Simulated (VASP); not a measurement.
Wanted: the native input for a VASP 6.6.1 run.

* Task: single point
* Functional: PBE
* Potentials or basis: VASP PAW PBE potentials, release 64 (Fr_sv, Cl)
* Cutoff: 500 eV
* k mesh: 4 × 4 × 4
* Occupations: gaussian, width 0.05 eV
* Spin: no spin polarisation
* Dipole correction: no
* Further INCAR settings: ALGO = Normal; EDIFF = 1e-06; NBANDS = 15

The structure of FrCl lies in POSCAR:

```
FrCl
1.0
    4.6662914892      0.0000000000      0.0000000000
    0.0000000000      4.6662914892      0.0000000000
    0.0000000000      0.0000000000      4.6662914892
Fr Cl
1 1
Direct
    0.0000000000      0.0000000000      0.0000000000
    0.5000000000      0.5000000000      0.5000000000
```

These files were run (other wordings do the same):

INCAR

```
  PREC = Accurate
  ENCUT = 500
  EDIFF = 1E-6
  ISMEAR = 0
  SIGMA = 0.05
  LREAL = F
  LASPH = T
  NELM = 120
  ALGO = Normal
  ISIF = 2
  LWAVE = F
  LCHARG = T
  GGA = PE
  LELF = T
  LVHAR = T
  NBANDS = 15
  GGA_COMPAT = F
```

KPOINTS

```
Automatic mesh
0
Gamma
  4 4 4
```

Potentials or basis: VASP PAW PBE potentials, release 64 (Fr_sv, Cl).

Run with:

```bash
$ cat potpaw_PBE.64/Fr_sv/POTCAR potpaw_PBE.64/Cl/POTCAR > POTCAR
$ mpirun -np 1 vasp_std > vasp.out
```

It gave:

The pressure is -1.9 GPa. The band gap on the k mesh is 3.60 eV.

Caveat: spin-orbit coupling is left out, which moves the levels of the heavy elements.

Wall time 26 s on 1 thread of Intel Xeon 8259CL (shared host), peak memory 0.21 GiB.
